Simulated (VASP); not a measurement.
# SiNi (P2_13) in VASP: a series of runs, part 2 of 2

VASP 6.6.1. Earlier steps stand in the parts before.

**4. Single point, r2SCAN**

This run uses another cell than the first one, of 11.15 Å³/atom.

File POSCAR:

```
SiNi
1.0
    4.4683699753      0.0000000000      0.0000000000
    0.0000000000      4.4683699753      0.0000000000
    0.0000000000      0.0000000000      4.4683699753
Si Ni
4 4
Direct
    0.6530524494      0.1530524494      0.3469475506
    0.1530524494      0.3469475506      0.6530524494
    0.3469475506      0.6530524494      0.1530524494
    0.8469475506      0.8469475506      0.8469475506
    0.3512265394      0.8512265394      0.6487734606
    0.8512265394      0.6487734606      0.3512265394
    0.6487734606      0.3512265394      0.8512265394
    0.1487734606      0.1487734606      0.1487734606
```

File INCAR.step1:

```
PREC     = Accurate       # precision mode
ENCUT    = 660            # plane-wave cutoff, eV
ISMEAR   = -1             # smearing method
SIGMA    = 0.15           # smearing width, eV
LREAL    = F              # projectors in reciprocal space
LASPH    = T              # aspherical terms in the spheres
NELM     = 120            # most SCF steps
NBANDS   = 38             # bands
GGA      = PE             # functional
ALGO     = Normal         # electronic algorithm
EDIFF    = 1E-5           # SCF threshold, eV
LWAVE    = T              # write WAVECAR
LCHARG   = F              # write CHGCAR
GGA_COMPAT= F
```

File INCAR.step2:

```
PREC     = Accurate       # precision mode
ENCUT    = 660            # plane-wave cutoff, eV
EDIFF    = 1E-6           # SCF threshold, eV
ISMEAR   = -1             # smearing method
SIGMA    = 0.15           # smearing width, eV
LREAL    = F              # projectors in reciprocal space
LASPH    = T              # aspherical terms in the spheres
NELM     = 120            # most SCF steps
ALGO     = Normal         # electronic algorithm
ISIF     = 2              # what is computed and relaxed
LWAVE    = F              # write WAVECAR
LCHARG   = F              # write CHGCAR
METAGGA  = R2SCAN         # meta-GGA
LMIXTAU  = T            
NBANDS   = 38             # bands
ISTART   = 1            
GGA_COMPAT= F
```

File KPOINTS:

```
regular mesh
0
Gamma
  8 8 8
```

Potentials or basis: VASP PAW PBE potentials, release 64 (Si, Ni).

On the command line:

```console
$ cat potpaw_PBE.64/Si/POTCAR potpaw_PBE.64/Ni/POTCAR > POTCAR
$ cp INCAR.step1 INCAR
$ mpirun -np 1 vasp_std > vasp.out
$ cp INCAR.step2 INCAR
$ mpirun -np 1 vasp_std > vasp.out
```

OUTCAR:

```text
PREC = Accurate
   ENCUT = 660
   EDIFF = 1E-6
   ISMEAR = -1
   LREAL = F
   LASPH = T
   NELM = 120
   ISIF = 2
   METAGGA = R2SCAN
   ISTART = 1

 ion  position               nearest neighbor table
   1  0.653  0.153  0.347-   5 2.34   6 2.39   7 2.39   8 2.39   7 2.42   6 2.42   8 2.42   2 2.76
                             4 2.76   3 2.76   3 2.76   2 2.76   4 2.76
   2  0.153  0.347  0.653-   6 2.34   5 2.39   7 2.39   8 2.39   5 2.42   8 2.42   7 2.42   1 2.76
                             3 2.76   3 2.76   4 2.76   1 2.76   4 2.76
   3  0.347  0.653  0.153-   7 2.34   6 2.39   5 2.39   8 2.39   6 2.42   5 2.42   8 2.42   1 2.76
                             2 2.76   2 2.76   1 2.76   4 2.76   4 2.76
   4  0.847  0.847  0.847-   8 2.34   6 2.39   7 2.39   5 2.39   7 2.42   6 2.42   5 2.42   2 2.76
                             3 2.76   1 2.76   1 2.76   2 2.76   3 2.76
   5  0.351  0.851  0.649-   1 2.34   2 2.39   3 2.39   4 2.39   3 2.42   2 2.42   4 2.42   8 2.75
                             8 2.75   6 2.75   7 2.75   7 2.75   6 2.75
   6  0.851  0.649  0.351-   2 2.34   1 2.39   3 2.39   4 2.39   1 2.42   4 2.42   3 2.42   8 2.75
                             5 2.75   7 2.75   8 2.75   7 2.75   5 2.75
[... 211 lines left out ...]
      1      -2.9466      2.00000
      2       2.8644      2.00000
      3       2.8644      2.00000
      4       2.8644      2.00000
      5       5.4744      2.00000
      6       5.4744      2.00000
[... 973 lines left out ...]
     37      17.1447      0.00000
     38      18.2582      0.00000

 [... further k-points ...]

------------------------ aborting loop because EDIFF is reached ----------------------------------------

  FORCE on cell =-STRESS in cart. coord.  units (eV):
  Direction    XX          YY          ZZ          XY          YZ          ZX
  --------------------------------------------------------------------------------------
  -------------------------------------------------------------------------------------
  Total       -0.1544535     -0.1544535     -0.1544535      0.0000000     -0.0000000      0.0000000
  in kB       -2.7737088     -2.7737088     -2.7737088      0.0000000     -0.0000000      0.0000000
  external PRESSURE =      -2.7737088 kB  Pullay stress =       0.0000000 kB

 VOLUME and BASIS-vectors are now :
 -----------------------------------------------------------------------------
  energy-cutoff  :      660.00
  volume of cell :       89.22
      direct lattice vectors                 reciprocal lattice vectors
     4.468369975  0.000000000  0.000000000     0.223795255  0.000000000  0.000000000
     0.000000000  4.468369975  0.000000000     0.000000000  0.223795255  0.000000000
     0.000000000  0.000000000  4.468369975     0.000000000  0.000000000  0.223795255

 POSITION                                       TOTAL-FORCE (eV/Angst)
 -----------------------------------------------------------------------------------
      2.91808      0.68389      1.55029         0.000621      0.000621     -0.000621
      0.68389      1.55029      2.91808         0.000621     -0.000621      0.000621
      1.55029      2.91808      0.68389        -0.000621      0.000621      0.000621
      3.78448      3.78448      3.78448        -0.000621     -0.000621     -0.000621
      1.56941      3.80360      2.89896         0.002933      0.002933     -0.002933
      3.80360      2.89896      1.56941         0.002933     -0.002933      0.002933
      2.89896      1.56941      3.80360        -0.002933      0.002933      0.002933
      0.66477      0.66477      0.66477        -0.002933     -0.002933     -0.002933
 -----------------------------------------------------------------------------------
    total drift:                                0.000000     -0.000000      0.000000

  FREE ENERGIE OF THE ION-ELECTRON SYSTEM (eV)
  ---------------------------------------------------
  free  energy   TOTEN  =       -85.9574608196 eV

  energy  without entropy=      -85.7632694494  energy(sigma->0) =      -85.86036513
```

OUTCAR.step1:

```text
PREC = Accurate
   ENCUT = 660
   ISMEAR = -1
   LREAL = F
   LASPH = T
[... 1237 lines left out ...]
      1.56941      3.80360      2.89896        -0.015721     -0.015721      0.015721
      3.80360      2.89896      1.56941        -0.015721      0.015721     -0.015721
      2.89896      1.56941      3.80360         0.015721     -0.015721     -0.015721
      0.66477      0.66477      0.66477         0.015721      0.015721      0.015721
 -----------------------------------------------------------------------------------
    total drift:                                0.000000     -0.000000      0.000000

  FREE ENERGIE OF THE ION-ELECTRON SYSTEM (eV)
  ---------------------------------------------------
  free  energy   TOTEN  =       -46.8702860685 eV

  energy  without entropy=      -46.6592215527  energy(sigma->0) =      -46.76475381
```

OSZICAR.step1:

```text
N       E                     dE             d eps       ncg     rms          rms(c)
DAV:   1     0.409816573679E+03    0.40982E+03   -0.28137E+04  3420   0.211E+03
DAV:   2    -0.167705848801E+02   -0.42659E+03   -0.40995E+03  3420   0.413E+02
DAV:   3    -0.515962674966E+02   -0.34826E+02   -0.33382E+02  3774   0.137E+02
DAV:   4    -0.528233014510E+02   -0.12270E+01   -0.12145E+01  4166   0.232E+01
DAV:   5    -0.528622530457E+02   -0.38952E-01   -0.38935E-01  4258   0.395E+00    0.273E+01
DAV:   6    -0.585248064093E+02   -0.56626E+01   -0.10379E+02  4114   0.148E+02    0.316E+01
DAV:   7    -0.467790477676E+02    0.11746E+02   -0.36169E+01  4016   0.986E+01    0.604E+00
DAV:   8    -0.469877050375E+02   -0.20866E+00   -0.44203E+00  5180   0.138E+01    0.371E+00
DAV:   9    -0.468715719391E+02    0.11613E+00   -0.37628E-01  4132   0.865E+00    0.686E-01
DAV:  10    -0.468711881673E+02    0.38377E-03   -0.20814E-02  3860   0.111E+00    0.336E-01
DAV:  11    -0.468703630686E+02    0.82510E-03   -0.23403E-03  5764   0.645E-01    0.773E-02
DAV:  12    -0.468703214146E+02    0.41654E-04   -0.32302E-04  4612   0.134E-01    0.513E-02
DAV:  13    -0.468702851642E+02    0.36250E-04   -0.85449E-05  4728   0.128E-01    0.191E-02
DAV:  14    -0.468702860685E+02   -0.90434E-06   -0.13880E-05  2142   0.421E-02
   1 F= -.46870286E+02 E0= -.46764754E+02  d E =-.211065E+00
```

It took 23 min on 1 thread of Oxide Virtual Turin-like, shared host; peak memory 0.32 GiB.

What came out:

| Item | Value |
| --- | --- |
| Free energy | -85.9575 eV |
| Pressure | -0.3 GPa |
| Largest force | 0.005 eV/Å |
| Band gap on the k mesh | zero (bands 28 and 29 overlap by 1.34 eV) |

Forces on the atoms (eV/Å):
```
Si   0.001  0.001 -0.001
Si   0.001 -0.001  0.001
Si  -0.001  0.001  0.001
Si  -0.001 -0.001 -0.001
Ni   0.003  0.003 -0.003
Ni   0.003 -0.003  0.003
Ni  -0.003  0.003  0.003
Ni  -0.003 -0.003 -0.003
```

Levels at points of the mesh, in eV from the Fermi level:
```
           k point  band 24  band 25  band 26  band 27  band 28  band 29  band 30  band 31  band 32  band 33
(0.00, 0.00, 0.00)    -2.42    -1.76    -1.76    -1.76     1.16     1.16     1.16     1.41     1.41     2.09
(0.50, 0.00, 0.00)    -2.30    -2.16    -2.16    -0.71    -0.71    -0.18    -0.18     2.95     2.95     3.14
(0.50, 0.50, 0.00)    -2.60    -1.69    -1.69    -1.08    -1.08     0.42     0.42     0.94     0.94     4.19
(0.50, 0.50, 0.50)    -2.84    -1.95    -1.95    -1.95    -1.95     4.66     4.66     4.66     4.66     4.83
```

Caveat: the PAW data sets were made with another functional, which shifts forces and pressure a little.

**5. Summary**

```tsv
spin	cell	k mesh	smearing	gap on the mesh (eV)	pressure (GPa)	largest force (eV/Å)
collinear, ferromagnetic start	a = 4.504 Å, 8 atoms, atomic positions A	4 × 4 × 4	gaussian 0.1 eV	none	-5.0	0.04
off	a = 4.467 Å, 8 atoms, atomic positions B	8 × 8 × 8	gaussian 0.1 eV	none	-0.3	0.01
off	a = 4.468 Å, 8 atoms, atomic positions B	8 × 8 × 8	fermi-dirac 0.15 eV	none	-0.3	0.01
```

Alike in all rows: task single point; level r2SCAN; potentials or basis VASP PAW PBE potentials, release 64 (Si, Ni); cutoff (eV) 660.

Caveats: the PAW data sets were made with another functional, which shifts forces and pressure a little; the cell stands under tension (at least some runs); the moments typed at the start vanished in this run (at least some runs).

Absolute energies hang on the potentials; compare differences alone.
